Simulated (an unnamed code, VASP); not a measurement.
One calculation of Ir, two programs

```xyz
4
Lattice="2.7203 0.0000 0.0000 -1.3602 2.3559 0.0000 0.0000 0.0000 8.8811" Properties=species:S:1:pos:R:3 pbc="T T T"
Ir    0.0000    0.0000    0.0000
Ir    0.0000    1.5706    2.2203
Ir    0.0000    0.0000    4.4405
Ir    1.3602    0.7853    6.6608
```

Alike in both runs: functional r2SCAN; k mesh 18 × 18 × 6; occupations gaussian, width 0.1 eV; no spin polarisation.

The unnamed code relaxed the structure, and its values are those at the end. VASP's run is a single point on that final structure, the one shown.

|  | VASP | unnamed code |
| --- | --- | --- |
| version | VASP 6.6.1 | unnamed code |
| potentials or method | VASP PAW PBE potentials, release 64 (Ir) | scalar-relativistic, plane waves, PAW |
| plane-wave cutoff (eV) | 520 | 500 |
| valence electrons in the cell | 36 | 68 |

```tsv
	VASP	unnamed code	unnamed code less VASP
gap on the k mesh at the Fermi level (eV)	none	none	-
pressure (GPa)	2.5	0.0	-2.48
```

VASP's potentials were made for PBE, not for r2SCAN. A gap of «none» marks a metal or a gap that the smearing closes. VASP's potentials hold 36 valence electrons a cell and the unnamed code's 68, so a difference there can come from the potentials and not from the codes.

Neither program's run includes spin-orbit coupling.

Run times:

|  | unnamed code | VASP |
| --- | --- | --- |
| wall time | 284 s | not given |
| run on | 1 thread | 1 core |
| processor | Intel Xeon at 2.5 GHz (Skylake/Cascade Lake) | Intel Xeon 6975P-C (Granite Rapids) |
| launch command | `dft run input.yaml --threads 1 --pin off --max-ram 2560MiB --backend cpu --events-out ev --progress --plain --runs-dir out` | `mpirun -np 1 vasp_std > vasp.out` |

Each run was timed once on a shared host, so it is rough. The unnamed code's time covers its whole relaxation, of 4 steps. The unnamed code was a development build.
